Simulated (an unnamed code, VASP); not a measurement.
## SrCdCl4 in VASP and in the unnamed code

```
Sr Cd Cl
1.0
     4.80485    0.00000    0.00000
     0.00000    4.80485    0.00000
     0.00000    0.00000    6.86560
Sr Cd Cl
1 1 4
Cartesian
  0.0000 0.0000 0.0000
  2.4024 2.4024 3.4328
  2.4024 0.0000 1.8042
  0.0000 2.4024 5.0614
  2.4024 0.0000 5.0614
  0.0000 2.4024 1.8042
```

Alike in both runs: task relaxation of cell and atoms; functional PBE; k mesh 6 × 6 × 4; no spin polarisation.

```csv
,VASP,unnamed code
version,VASP 6.6.1,unnamed code
potentials or method,"VASP PAW PBE potentials, release 64 (Sr_sv, Cd, Cl)","scalar-relativistic, plane waves, PAW"
plane-wave cutoff (eV),600,420
occupations,"gaussian, width 0.01 eV",fixed
valence electrons in the cell,50,58
```

```tsv
	VASP	unnamed code	unnamed code less VASP
gap on the k mesh at the Fermi level, each at its own relaxed structure (eV)	1.92	1.94	+0.020
relaxed volume (Å³/atom)	26.50	26.42	-0.082
relaxed length of the cell vector where the two differ most in proportion (Å)	4.810	4.805	-0.0051
```

VASP's potentials hold 50 valence electrons a cell and the unnamed code's 58, so a difference there can come from the potentials and not from the codes.

Cost of the runs:

|  | VASP | unnamed code |
| --- | --- | --- |
| wall time | not given | 21 s |
| run on | 1 core | 1 thread |
| processor | Intel Xeon Platinum 8488C (Sapphire Rapids) | Arm Neoverse V2 |
| launch command | `mpirun -np 1 vasp_std > vasp.out` | `dft run input.yaml --threads 1 --pin off --max-ram 2048MiB --backend cpu --events-out ev --progress --plain --runs-dir out` |

Each run was timed once on a host shared with other jobs, which can slow it. The unnamed code's time covers its whole relaxation, of 2 steps. The unnamed code was a development build.
